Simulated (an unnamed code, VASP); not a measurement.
Two plane-wave programs on MoSeO

```
CELL_PARAMETERS angstrom
3.05772 0.00000 0.00000
-1.52886 2.64806 0.00000
0.00000 0.00000 30.15497
ATOMIC_POSITIONS crystal
Mo 0.33333 0.66667 0.30567
O 0.66667 0.33333 0.34223
Se 0.66667 0.33333 0.24748
```

Alike in both runs: task single point; functional PBE; k mesh 12 × 12 × 1; occupations fermi-dirac, width 0.02 eV; no spin polarisation.

|  | VASP | unnamed code |
| --- | --- | --- |
| version | VASP 6.6.1 | unnamed code |
| potentials or method | VASP PAW PBE potentials, release 64 (Mo_sv, O, Se) | plane waves, PAW |
| plane-wave cutoff (eV) | 520 | 420 |
| valence electrons in the cell | 26 | 36 |

```tsv
	VASP	unnamed code	unnamed code less VASP
gap on the k mesh at the Fermi level (eV)	0.79	0.79	0.000
rms of the force components (eV/Å)	0.167	0.145	-0.0220
```

Atom by atom the forces differ by 0.022 eV/Å (rms over components). VASP's potentials hold 26 valence electrons a cell and the unnamed code's 36, so a difference there can come from the potentials and not from the codes.

How long it took:

- unnamed code: 2 s of wall time on 4 threads of an AMD EPYC 9R45 (Zen 5), started by `dft run input.yaml --threads 4 --pin off --max-ram 5529MiB --backend cpu --events-out ev --progress --plain --runs-dir out`.

Each time is that of a single run on a shared host, so it is rough. A run may also have computed things that aren't shown. The unnamed code was a development build.
